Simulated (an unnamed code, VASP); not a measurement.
One calculation of TiN, two programs

```
CELL_PARAMETERS angstrom
0.00000 2.12062 2.12062
2.12062 0.00000 2.12062
2.12062 2.12062 0.00000
ATOMIC_POSITIONS crystal
Ti 0.00000 0.00000 0.00000
N 0.50000 0.50000 0.50000
```

Alike in both runs: task relaxation of cell and atoms; functional r2SCAN; k mesh 14 × 14 × 14; occupations gaussian, width 0.1 eV; no spin polarisation.

|  | VASP | unnamed code |
| --- | --- | --- |
| version | VASP 6.6.1 | unnamed code |
| potentials or method | VASP PAW PBE potentials, release 64 (Ti_sv, N) | scalar-relativistic, plane waves, PAW |
| plane-wave cutoff (eV) | 600 | 500 |
| valence electrons in the cell | 17 | 17 |

|  | VASP | unnamed code | unnamed code less VASP |
| --- | --- | --- | --- |
| gap on the k mesh at the Fermi level, each at its own relaxed structure (eV) | none | none | - |
| relaxed volume (Å³/atom) | 9.53 | 9.48 | -0.048 |
| relaxed length of the cell vector where the two differ most in proportion (Å) | 2.998 | 2.993 | -0.0050 |

VASP's potentials were made for PBE, not for r2SCAN. A gap of «none» marks a metal or a gap that the smearing closes.

Cost of the runs:

- unnamed code: 4.5 s of wall time on 4 threads of an Arm Neoverse V2, started by `dft run input.yaml --threads 4 --pin off --max-ram 10240MiB --backend cpu --events-out ev --progress --plain --runs-dir out`.

Each time is that of a single run on a shared host, so it is rough. The unnamed code's time covers its whole relaxation, of 4 steps. The unnamed code was a development build. These times show the scale of the cost.
